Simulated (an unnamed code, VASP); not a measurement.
## YN in VASP and in the unnamed code

```
Y N
1.0
     0.00000    2.45262    2.42136
     2.45262    0.00000    2.42136
     2.45262    2.45262    0.00000
Y N
1 1
Direct
  0.00000 0.00000 0.00000
  0.50000 0.50000 0.50000
```

Change from the starting cell: strained cell.

Alike in both runs: functional PBEsol; k mesh 10 × 10 × 10; occupations gaussian, width 0.01 eV; no spin polarisation.

The unnamed code relaxed the structure, and its values are those at the end. VASP's run is a single point on that final structure, the one shown.

|  | VASP | unnamed code |
| --- | --- | --- |
| version | VASP 6.6.1 | unnamed code |
| potentials or method | VASP PAW PBE potentials, release 64 (Y_sv, N), cutoff 600 eV | scalar-relativistic, plane waves, PAW |
| valence electrons in the cell | 16 | 16 |

```tsv
	VASP	unnamed code	unnamed code less VASP
gap on the k mesh at the Fermi level (eV)	0.04	0.04	+0.001
least direct gap on the mesh (eV)	0.46	0.46	+0.002
pressure (GPa)	-3.0	-2.8	+0.22
```

VASP's potentials were made for PBE, not for PBEsol, and the unnamed code warns of the same on its side. The unnamed code's warnings: stress scf threshold loose.

Cost of the runs:

|  | VASP | unnamed code |
| --- | --- | --- |
| wall time | not given | 1.3 s |
| run on | 1 core | 4 threads |
| processor | AMD EPYC 7R13 | Arm Neoverse V1 |
| launch command | `mpirun -np 1 vasp_std > vasp.out` | `dft run input.yaml --threads 4 --pin off --max-ram 10240MiB --backend cpu --events-out ev --progress --plain --runs-dir out` |

Each time is that of a single run on a host shared with other jobs, which can slow it. The unnamed code's time covers its whole relaxation. The unnamed code was a development build. These times show the scale of the cost.
